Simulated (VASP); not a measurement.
Set up this calculation in VASP 6.6.1, as the native input.

* Task: single point
* Functional: PBEsol
* Potentials or basis: VASP PAW PBE potentials, release 64 (S, W_sv, Se)
* Cutoff: 400 eV
* k mesh: 12 × 12 × 1
* Occupations: gaussian, width 0.04 eV
* Spin: no spin polarisation
* Dipole correction: yes
* Further INCAR settings: ALGO = Normal; EDIFF = 1e-06; NBANDS = 20; NELMDL = -8

The structure of WSeS lies in POSCAR:

```
WSeS
1.0
    3.2386406367      0.0000000000      0.0000000000
   -1.6193203183      2.8047450651      0.0000000000
    0.0000000000      0.0000000000     25.1600000000
S W Se
1 1 1
Direct
    0.0000000000      0.0000000000      0.5719068288
    0.3333333333      0.6666666667      0.6324208232
    0.0000000000      0.0000000000      0.6997685241
```

One way to write it, as run:

INCAR

```
SYSTEM = WSeS
ALGO = Normal ; DIPOL = 0.5 0.5 0.635
EDIFF = 1E-6 ; ENCUT = 400
GGA = PS ; GGA_COMPAT = .False.
IDIPOL = 3 ; ISIF = 2
ISMEAR = 0 ; LASPH = .True.
LCHARG = .False. ; LDIPOL = .True.
LREAL = .False. ; LWAVE = .False.
NBANDS = 20 ; NELM = 120
NELMDL = -8 ; PREC = Accurate
SIGMA = 0.04
```

KPOINTS

```
k-points
0
Gamma
  12 12 1
  0 0 0
```

Potentials or basis: VASP PAW PBE potentials, release 64 (S, W_sv, Se).

The run is started by

```console
$ cat potpaw_PBE.64/S/POTCAR potpaw_PBE.64/W_sv/POTCAR potpaw_PBE.64/Se/POTCAR > POTCAR
$ mpirun -np 1 vasp_std > vasp.out
```

Results of the run:

```yaml
Largest_force: 0.056 eV/Å
Band_gap_on_the_k_mesh: 1.70 eV
```

Caveat: the PAW data sets were made with another functional, which shifts forces and pressure a little; spin-orbit coupling is left out, which moves the levels of the heavy elements.

It took 2.2 min on 1 thread of Intel(R) Xeon(R) Processor (Emerald Rapids), on a shared host, peak memory 0.33 GiB.
